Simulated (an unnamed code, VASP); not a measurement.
# Two plane-wave programs on V2ZnN4

```
Zn V N
1.0
     0.00000    4.04671    4.04671
     4.04671    0.00000    4.04671
     4.04671    4.04671    0.00000
Zn V N
2 4 8
Direct
  0.12500 0.12500 0.12500
  0.87500 0.87500 0.87500
  0.50000 0.50000 0.50000
  0.00000 0.50000 0.50000
  0.50000 0.50000 0.00000
  0.50000 0.00000 0.50000
  0.26390 0.26390 0.26390
  0.29170 0.73610 0.73610
  0.26390 0.26390 0.70830
  0.73610 0.29170 0.73610
  0.70830 0.26390 0.26390
  0.73610 0.73610 0.73610
  0.26390 0.70830 0.26390
  0.73610 0.73610 0.29170
```

Alike in both runs: task single point; functional r2SCAN; k mesh 7 × 7 × 7; occupations fermi-dirac, width 0.0889 eV; no spin polarisation.

|  | VASP | unnamed code |
| --- | --- | --- |
| version | VASP 6.6.1 | unnamed code |
| potentials or method | VASP PAW PBE potentials, release 64 (Zn, V_sv, N), cutoff 520 eV | PAW plane waves |
| valence electrons in the cell | 116 | 116 |

The unnamed code gave:

| Item | Value |
| --- | --- |
| pressure (GPa) | 18.3 |
| rms of the force components (eV/Å) | 0.687 |

Estimate VASP's values.

pressure (GPa): 19.6; rms of the force components (eV/Å): 0.694.

VASP's potentials were made for PBE, not for r2SCAN. Atom by atom the forces differ by 0.007 eV/Å (rms over components).
